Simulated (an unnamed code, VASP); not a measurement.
# One calculation of RuCl, two programs

The input INCAR:

```
  PREC = Accurate
  ENCUT = 600
  EDIFF = 1E-6
  ISMEAR = 0
  SIGMA = 0.1
  LREAL = F
  LASPH = T
  NELM = 150
  ALGO = Normal
  ISIF = 3
  LWAVE = F
  LCHARG = F
  ISPIN = 2
  MAGMOM = 1 0
  LORBIT = 11
  LMAXMIX = 4
  GGA = PE
  IBRION = 2
  NSW = 90
  EDIFFG = -0.04
```

Contents of KPOINTS:

```
Automatic mesh
0
Gamma
  6 6 6
```

The input POSCAR:

```
RuCl
1.0
    1.5498506100      0.8948066700      4.9472372600
   -1.5498506100      0.8948066700      4.9472372600
    0.0000000000     -1.7896133400      4.9472372600
Ru Cl
1 1
Direct
    0.0000000000      0.0000000000      0.0000000000
    0.5000000000      0.5000000000      0.5000000000
```

Input for the unnamed code:

```yaml
crystal:
  lattice:
    - [1.54985061, 0.89480667, 4.94723726]
    - [-1.54985061, 0.89480667, 4.94723726]
    - [0.0, -1.78961334, 4.94723726]
  atoms:
    - { symbol: Ru, position: [0.0, 0.0, 0.0], spin: 1.0 }
    - { symbol: Cl, position: [0.5, 0.5, 0.5] }
basis:
  ecutwfc: 420
kpoints:
  mp_grid: { grid: [6, 6, 6] }
hamiltonian:
  xc: pbe
scf:
  occupations: { method: gaussian, width: 0.1 }
  lower_state_search: "off"
output:
  forces: true
  stress: true
  eigenvalues: true
  populations: true
magnetization:
  spin_polarized: true
relax:
  adjacent_minimum: "off"
  f_tol: 0.04
  max_steps: 70
  cell: { stress_tol: 0.4 }
```

Change from the starting cell: species swapped into the CuRh type (R-3m, No. 166).

Alike in both runs: task relaxation of cell and atoms; functional PBE; k mesh 6 × 6 × 6; occupations gaussian, width 0.1 eV; collinear spin.

|  | VASP | unnamed code |
| --- | --- | --- |
| version | VASP 6.6.1 | unnamed code |
| potentials or method | VASP PAW PBE potentials, release 64 (Ru_pv, Cl) | scalar-relativistic, plane waves, PAW |
| plane-wave cutoff (eV) | 600 | 420 |
| valence electrons in the cell | 21 | 23 |

|  | VASP | unnamed code | unnamed code less VASP |
| --- | --- | --- | --- |
| gap on the k mesh at the Fermi level, each at its own relaxed structure (eV) | none | none | - |
| net moment per atom (μB) | 0.00 | 0.00 | 0.000 |
| relaxed volume (Å³/atom) | 14.86 | 14.84 | -0.026 |
| relaxed length of the cell vector where the two differ most in proportion (Å) | 4.238 | 4.231 | -0.0070 |

A gap of «none» marks a metal or a gap that the smearing closes. VASP's potentials hold 21 valence electrons a cell and the unnamed code's 23, so a difference there can come from the potentials and not from the codes. The unnamed code's warnings: seeded moment not kept.

The k mesh is coarse, so the values compare programs but aren't converged. Noted on VASP's run: the volume moved by over 15 %.

Time and hardware:

|  | unnamed code | VASP |
| --- | --- | --- |
| wall time | 40 s | not given |
| run on | 1 thread | 1 core |
| processor | Intel Xeon Platinum 8259CL (Skylake/Cascade Lake) | Intel Xeon 6975P-C (Granite Rapids) |
| launch command | `dft run input.yaml --threads 1 --pin off --max-ram 2560MiB --backend cpu --events-out ev --progress --plain --runs-dir out` | `mpirun -np 1 vasp_std > vasp.out` |

Each time is that of a single run on a shared host, so it is rough. The unnamed code's time covers its whole relaxation, of 8 steps. The unnamed code was a development build. These times show the scale of the cost.
